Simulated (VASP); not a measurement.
# Si2Ge (R3m) in VASP: relaxation of cell and atoms with PBE

Aim: the relaxation of cell and atoms of Si2Ge with PBE.

All numbers are computed with VASP 6.6.1; they aren't measurements. Logs are shortened: lines on timing, memory, paths and dates and some standing lists are left out, and cuts for length are marked.

## Step 1: The cell of the first run

Symmetry: R3m, No. 160, trigonal system. The conventional cell has a = 4.124 Å, b = 4.124 Å, c = 12.229 Å, α = 90.00°, β = 90.00°, γ = 120.00°. Within 3.6 Å of Si (site symmetry 3m) lie 3 Ge at 2.55 Å and 6 Si at 2.81 to 3.52 Å. Within 2.2 Å of Si (site symmetry 3m) lie 1 Ge at 1.68 Å. Ge (site symmetry 3m) has 1 Si at 1.68 Å within 2.2 Å.

The cell was generated, and may not be a known phase.

## Step 2: Relaxation of cell and atoms, PBE

The input, INCAR:

```
SYSTEM = Si2Ge
ALGO = Normal ; EDIFF = 1E-7
EDIFFG = -0.08 ; ENCUT = 500
GGA = PE ; GGA_COMPAT = .False.
IBRION = 2 ; ISIF = 3
ISMEAR = 0 ; LASPH = .True.
LCHARG = .False. ; LREAL = .False.
LWAVE = .False. ; NELM = 120
NELMIN = 4 ; NSW = 36
PREC = Accurate ; SIGMA = 0.2
```

The input, KPOINTS:

```
k-points
0
Gamma
  6 6 6
  0 0 0
```

The input, POSCAR:

```
Si2Ge
1.0
    2.0618077500      1.1903852600      4.0761944900
   -2.0618077500      1.1903852600      4.0761944900
    0.0000000000     -2.3807705100      4.0761944900
Si Ge
2 1
Direct
    0.1447527000      0.1447527000      0.1447527000
    0.6897338400      0.6897338400      0.6897338400
    0.5522149700      0.5522149700      0.5522149700
```

Potentials or basis: VASP PAW PBE potentials, release 64 (Si, Ge_d).

Launch:

```
> cat potpaw_PBE.64/Si/POTCAR potpaw_PBE.64/Ge_d/POTCAR > POTCAR
> mpirun -np 1 vasp_std > vasp.out
```

OUTCAR:

```text
SYSTEM = Si2Ge
   EDIFF = 1E-7
   EDIFFG = -0.08
   ENCUT = 500
   GGA = PE
   IBRION = 2
   ISIF = 3
   ISMEAR = 0
   LASPH = .True.
   LREAL = .False.
   NELM = 120
   NELMIN = 4
   NSW = 36
   PREC = Accurate

 ion  position               nearest neighbor table
   1  0.145  0.145  0.145-   3 2.55   3 2.55   3 2.55   2 2.81   2 2.81   2 2.81
   2  0.690  0.690  0.690-   3 1.68   1 2.81   1 2.81   1 2.81
   3  0.552  0.552  0.552-   2 1.68   1 2.55   1 2.55   1 2.55

  LATTYP: Found a trigonal (rhomboedric) cell.
 ALAT       =     4.7205327862
 COS(alpha) =     0.6184562944

  Lattice vectors:

 A1 = (   2.0618077500,   1.1903852600,   4.0761944900)
 A2 = (  -2.0618077500,   1.1903852600,   4.0761944900)
 A3 = (   0.0000000000,  -2.3807705100,   4.0761944900)

Analysis of symmetry for initial positions (statically):
=====================================================================
 Subroutine PRICEL returns:
 Original cell was already a primitive cell.

 Routine SETGRP: Setting up the symmetry group for a
 trigonal (rhombohedral) supercell.

 Subroutine GETGRP returns: Found  6 space group operations
 (whereof  6 operations were pure point group operations)
 out of a pool of 12 trial point group operations.

The static configuration has the point symmetry C_3v.

Analysis of symmetry for dynamics (positions and initial velocities):
=====================================================================
 Subroutine PRICEL returns:
 Original cell was already a primitive cell.

 Routine SETGRP: Setting up the symmetry group for a
 trigonal (rhombohedral) supercell.

 Subroutine GETGRP returns: Found  6 space group operations
 (whereof  6 operations were pure point group operations)
 out of a pool of 12 trial point group operations.

The dynamic configuration has the point symmetry C_3v.

 Subroutine INISYM returns: Found  6 space group operations
 (whereof  6 operations are pure point group operations),
 and found     1 'primitive' translations

----------------------------------------------------------------------------------------

                                     Primitive cell

  volume of cell :      60.0263

  direct lattice vectors                    reciprocal lattice vectors
     2.061807750  1.190385260  4.076194490     0.242505636  0.140010695  0.081775620
    -2.061807750  1.190385260  4.076194490    -0.242505636  0.140010695  0.081775620
     0.000000000 -2.380770510  4.076194490     0.000000000 -0.280021389  0.081775621

  length of vectors
     4.720532786  4.720532786  4.720532782     0.291717724  0.291717724  0.291717724

  position of ions in fractional coordinates (direct lattice)
     0.144752700  0.144752700  0.144752700
     0.689733840  0.689733840  0.689733840
     0.552214970  0.552214970  0.552214970

  ion indices of the primitive-cell ions
   primitive index   ion index
                 1           1
                 2           2
                 3           3

----------------------------------------------------------------------------------------

 KPOINTS: k-points

Automatic generation of k-mesh.
 Grid dimensions read from file:
 generate k-points for:    6    6    6

 Generating k-lattice:

  Cartesian coordinates                     Fractional coordinates (reciprocal lattice)
     0.040417606  0.023335116  0.013629270     0.166666667  0.000000000  0.000000000
    -0.040417606  0.023335116  0.013629270     0.000000000  0.166666667  0.000000000
     0.000000000 -0.046670232  0.013629270     0.000000000  0.000000000  0.166666667

  Length of vectors
     0.048619621  0.048619621  0.048619621

  Shift w.r.t. Gamma in fractional coordinates (k-lattice)
     0.000000000  0.000000000  0.000000000

 Subroutine IBZKPT returns following result:
 ===========================================

 Found     32 irreducible k-points:

 Following reciprocal coordinates:
            Coordinates               Weight
  0.000000  0.000000  0.000000      1.000000
  0.166667 -0.000000  0.000000      6.000000
  0.333333  0.000000  0.000000      6.000000
  0.500000  0.000000  0.000000      3.000000
  0.166667  0.166667  0.000000      6.000000
  0.333333  0.166667  0.000000     12.000000
[... 16 lines left out ...]
  0.500000  0.500000  0.166667      6.000000
 -0.333333  0.500000  0.166667     12.000000
 [... further k-points ...]
   k-points           NKPTS =     32   k-points in BZ     NKDIM =     32   number of bands    NBANDS=     15
   number of dos      NEDOS =    301   number of ions     NIONS =      3
   total plane-waves  NPLWV =  46656
   dimension x,y,z NGX =    36 NGY =   36 NGZ =   36
   dimension x,y,z NGXF=    72 NGYF=   72 NGZF=   72
   ions per type =               2   1
   NGX,Y,Z   is equivalent  to a cutoff of  12.68, 12.68, 12.68 a.u.
   NGXF,Y,Z  is equivalent  to a cutoff of  25.36, 25.36, 25.36 a.u.
 SYSTEM =  Si2Ge
   PREC   = accura    normal or accurate (medium, high low for compatibility)
   ISTART =      0    job   : 0-new  1-cont  2-samecut
   ICHARG =      2    charge: 1-file 2-atom 10-const
   ISPIN  =      1    spin polarized calculation?
   LNONCOLLINEAR =      F non collinear calculations
   LSORBIT =      F    spin-orbit coupling
   LASPH  =      T    aspherical Exc in radial PAW
   ENCUT  =  500.0 eV  36.75 Ry    6.06 a.u.   8.61  8.61  8.61*2*pi/ulx,y,z
   NELM   =    120;   NELMIN=  4; NELMDL= -5     # of ELM steps
   EDIFF  = 0.1E-06   stopping-criterion for ELM
   LREAL  =      F    real-space projection
   EDIFFG = -.8E-01   stopping-criterion for IOM
   NSW    =     36    number of steps for IOM
   IBRION =      2    ionic relax: 0-MD 1-quasi-New 2-CG
   NFREE  =      1    steps in history (QN), initial steepest desc. (CG)
   ISIF   =      3    stress and relaxation
   ISYM   =      2    0-nonsym 1-usesym 2-fastsym
   POTIM  = 0.5000    time-step for ionic-motion
   TEBEG  =    0.0;   TEEND  =   0.0 temperature during run
   PSTRESS=    0.0 pullay stress
   NELECT =      22.0000    total number of electrons
   NUPDOWN=      -1.0000    fix difference up-down
   EMIN   =  10.00;   EMAX   =-10.00  energy-range for DOS
   EFERMI =   0.00;   METHOD = LEGACY
   ISMEAR =     0;   SIGMA  =   0.20  broadening in eV -4-tet -1-fermi 0-gaus
   EFERMI_NEDOS =   21; number of points for ismear=-14 and -15
   IALGO  =     38    algorithm
   IMIX   =      4    mixing-type and parameters
     AMIX     =   0.40;   BMIX     =  1.00
     AMIX_MAG =   1.60;   BMIX_MAG =  1.00
  volume/ion in A,a.u.               =      20.01       135.03
  Fermi-wavevector in a.u.,A,eV,Ry     =   1.171571  2.213947 18.675051  1.372578
  Thomas-Fermi vector in A             =   2.308012
   LORBIT       =      0    0 simple, 1 ext, 2 COOP (PROOUT), +10 PAW based schemes
   GGA     = PE    functional components
   LHFCALC =     F    Hartree Fock is set to
   AEXX    =    0.0000 exact exchange contribution
   IVDW    =     0    specifies the selected vdW correction
   LEPSILON=     F    determine dielectric tensor
   LRPA    =     F    only Hartree local field effects (RPA)
 conjugate gradient relaxation of ions
 non-spin polarized calculation
 Gauss-broadening in eV      SIGMA  =   0.20
  energy-cutoff  :      500.00
  volume of cell :       60.03
 maximum number of plane-waves:      1545
 NGX is ok and might be reduce to    36

--------------------------------------- Ionic step        1  -------------------------------------------

 number of electron      21.9999997 magnetization

 Free energy of the ion-electron system (eV)
  ---------------------------------------------------
  ext. energy  EPLUGINS =         0.00000000
  ---------------------------------------------------
  free energy    TOTEN  =        -8.07548396 eV

  energy without entropy =       -8.03891152  energy(sigma->0) =       -8.05719774

------------------------ aborting loop because EDIFF is reached ----------------------------------------

  FORCE on cell =-STRESS in cart. coord.  units (eV):
  Direction    XX          YY          ZZ          XY          YZ          ZX
  --------------------------------------------------------------------------------------
  -------------------------------------------------------------------------------------
  Total       -2.3474874     -2.3474874     42.6062368      0.0000000      0.0000000      0.0000000
  in kB      -62.6573465    -62.6573462   1137.2132313      0.0000000      0.0000009      0.0000000
  external PRESSURE =     337.2995129 kB  Pullay stress =       0.0000000 kB
[... 92 lines left out ...]
  FREE ENERGIE OF THE ION-ELECTRON SYSTEM (eV)
  ---------------------------------------------------
  free  energy   TOTEN  =       -10.6029070723 eV

  energy  without entropy=      -10.5857393624  energy(sigma->0) =      -10.59432322

 E-fermi :   3.6963     XC(G=0):  -8.3664

 val. band max:        3.6235424694   @ k =   0.3333   0.3333   0.1667
 cond. band min:       3.7936526981   @ k =  -0.1667   0.1667   0.0000
 fundamental gap:      0.1701102287
 Fermi energy:         3.6963125640

 k-point     1 :       0.0000    0.0000    0.0000
  band No.  band energies     occupation
      1     -20.9237      2.00000
      2     -20.9073      2.00000
      3     -20.9073      2.00000
      4     -20.8946      2.00000
      5     -20.8946      2.00000
      6      -9.7414      2.00000
      7      -1.6107      2.00000
      8       1.1241      2.00000
      9       1.1241      2.00000
     10       1.8050      2.00000
     11       1.8050      2.00000
     12       3.0553      1.99999
     13       3.1560      1.99987
     14       4.2607      0.00007
[... 403 lines left out ...]
      4     -20.8978      2.00000
      5     -20.8948      2.00000
      6      -7.4623      2.00000
      7      -5.4615      2.00000
      8      -3.5282      2.00000
      9       0.2618      2.00000
     10       2.0119      2.00000
     11       3.4066      1.95949
     12       4.2304      0.00016
     13       6.4242      0.00000
     14       8.4567      0.00000
     15       9.4101      0.00000

 [... further k-points ...]

[... ionic steps 4 to 26 ...]

--------------------------------------- Ionic step       27  -------------------------------------------

 number of electron      22.0000009 magnetization

------------------------ aborting loop because EDIFF is reached ----------------------------------------
[... 69 lines left out ...]
--------------------------------------- Ionic step       29  -------------------------------------------

 number of electron      21.9999995 magnetization

 Free energy of the ion-electron system (eV)
  ---------------------------------------------------
  ext. energy  EPLUGINS =         0.00000000
  ---------------------------------------------------
  free energy    TOTEN  =       -14.25403870 eV

  energy without entropy =      -14.21982555  energy(sigma->0) =      -14.23693212

 E-fermi :   5.8403     XC(G=0):  -9.8913

 val. band max:        5.8016527985   @ k =   0.5000   0.0000   0.0000
 cond. band min:       5.8504917793   @ k =  -0.3333   0.5000   0.3333
 fundamental gap:      0.0488389808
 Fermi energy:         5.8402829646

 k-point     1 :       0.0000    0.0000    0.0000
  band No.  band energies     occupation
      1     -18.7470      2.00000
      2     -18.7470      2.00000
      3     -18.6908      2.00000
      4     -18.6908      2.00000
      5     -18.6892      2.00000
      6      -6.6301      2.00000
      7      -1.2521      2.00000
      8       0.0688      2.00000
      9       5.4389      1.99546
     10       5.4389      1.99546
     11       7.5521      0.00000
     12       7.5521      0.00000
     13       8.5594      0.00000
     14       9.8759      0.00000
[... 445 lines left out ...]
  FREE ENERGIE OF THE ION-ELECTRON SYSTEM (eV)
  ---------------------------------------------------
  free  energy   TOTEN  =       -14.2540386959 eV

  energy  without entropy=      -14.2198255463  energy(sigma->0) =      -14.23693212

 reached required accuracy - stopping structural energy minimisation
```

Run time: 14 min. Hardware: 1 thread of Intel Xeon 8481C, shared host; peak memory 0.23 GiB.

Results:

```
Free energy                           : -14.2540 eV
Relaxed volume                        : 20.21 Å³/atom
Relaxed cell                          : a = 5.455 Å, b = 5.455 Å, c = 5.455 Å, α = 40.08°, β = 40.08°, γ = 40.08°
Space group after relaxing (to 0.1 Å) : R3m (No. 160)
Energy gained by relaxing             : 2059.5 meV/atom
Ionic steps                           : 29
Pressure after relaxing               : 0.3 GPa
Largest force after relaxing          : 0.029 eV/Å
Band gap on the k mesh                : zero (bands 11 and 12 overlap by 2.21 eV)
```

Forces in eV/Å, atoms in the order of the input:
```
Si   0.000  0.000 -0.029
Si   0.000  0.000  0.000
Ge   0.000  0.000  0.029
```

The path:
| step | energy change (eV) | largest force (eV/Å) | pressure (GPa) | volume (Å³) |
| --- | --- | --- | --- | --- |
| 1 | 0.0000 | 25.8440 | 33.73 | 60.03 |
| 2 | -2.3620 | 1.1449 | 13.33 | 93.66 |
| 3 | -2.5274 | 1.0257 | 14.01 | 92.09 |
| 4 | -2.7073 | 0.8669 | 14.41 | 90.56 |
| 5 | -4.0709 | 1.0702 | 9.64 | 75.89 |
| 6 | -4.8748 | 1.8420 | 4.17 | 68.11 |
| 7 | -5.3329 | 1.8054 | 2.23 | 64.11 |
| 8 | -5.4998 | 1.4136 | 2.17 | 62.08 |
| 9 | -5.5316 | 1.1762 | 2.59 | 61.05 |
| 10 | -5.5317 | 1.1787 | 2.63 | 60.97 |
| 11 | -5.5317 | 1.1782 | 2.62 | 60.99 |
| 12 | -5.6327 | 1.0066 | -0.29 | 63.45 |
| 13 | -5.6814 | 0.7739 | -3.13 | 66.43 |
| 14 | -5.7592 | 0.6469 | -2.85 | 66.03 |
| 15 | -5.9244 | 0.3167 | -1.89 | 64.76 |
| 16 | -5.8409 | 1.1201 | 1.90 | 61.96 |
| 17 | -5.9602 | 0.5029 | -1.09 | 63.86 |
| 18 | -5.9951 | 0.5738 | 0.14 | 62.63 |
| 19 | -6.0363 | 0.7140 | 3.28 | 59.95 |
| 20 | -6.0531 | 0.6572 | 3.17 | 59.99 |
| 21 | -6.0963 | 0.4700 | 2.77 | 60.08 |
| 22 | -6.1542 | 0.1993 | 1.49 | 60.19 |
| 23 | -6.0651 | 1.3461 | -1.90 | 60.17 |
| 24 | -6.1614 | 0.2922 | 0.70 | 60.21 |
| 25 | -6.1680 | 0.2558 | 0.19 | 60.55 |
| 26 | -6.1709 | 0.2429 | -0.42 | 60.99 |
| 27 | -6.1736 | 0.1989 | -0.16 | 60.82 |
| 28 | -6.1765 | 0.1225 | 0.54 | 60.35 |
| 29 | -6.1786 | 0.0287 | 0.26 | 60.64 |

Final structure:
```
Si Ge
1.0
     1.86928    1.07923    5.00998
    -1.86928    1.07923    5.00998
     0.00000   -2.15846    5.00998
Si Ge
2 1
Cartesian
  0.0000 0.0000 1.7964
  0.0000 0.0000 10.7407
  0.0000 0.0000 8.3049
```

Levels at points of the mesh, in eV from the Fermi level:
| k point | band 8 | band 9 | band 10 | band 11 | band 12 | band 13 | band 14 | band 15 |
| --- | --- | --- | --- | --- | --- | --- | --- | --- |
| (0.00, 0.00, 0.00) | -5.77 | -0.40 | -0.40 | 1.71 | 1.71 | 2.72 | 4.04 | 4.04 |
| (0.50, 0.00, 0.00) | -4.98 | -4.13 | -2.21 | -1.91 | -0.04 | 0.58 | 2.29 | 4.65 |
| (0.50, 0.50, 0.00) | -6.94 | -4.33 | -2.66 | -0.40 | 1.73 | 2.54 | 2.76 | 4.27 |
| (0.50, 0.50, 0.50) | -0.61 | -0.21 | -0.21 | 0.80 | 0.83 | 0.83 | 2.95 | 4.12 |

Caveat: a cell axis changed by over 15 % at a fixed basis, so the end point is rough.

The gap in the log of VASP goes by the Fermi energy; the results here count the filled bands.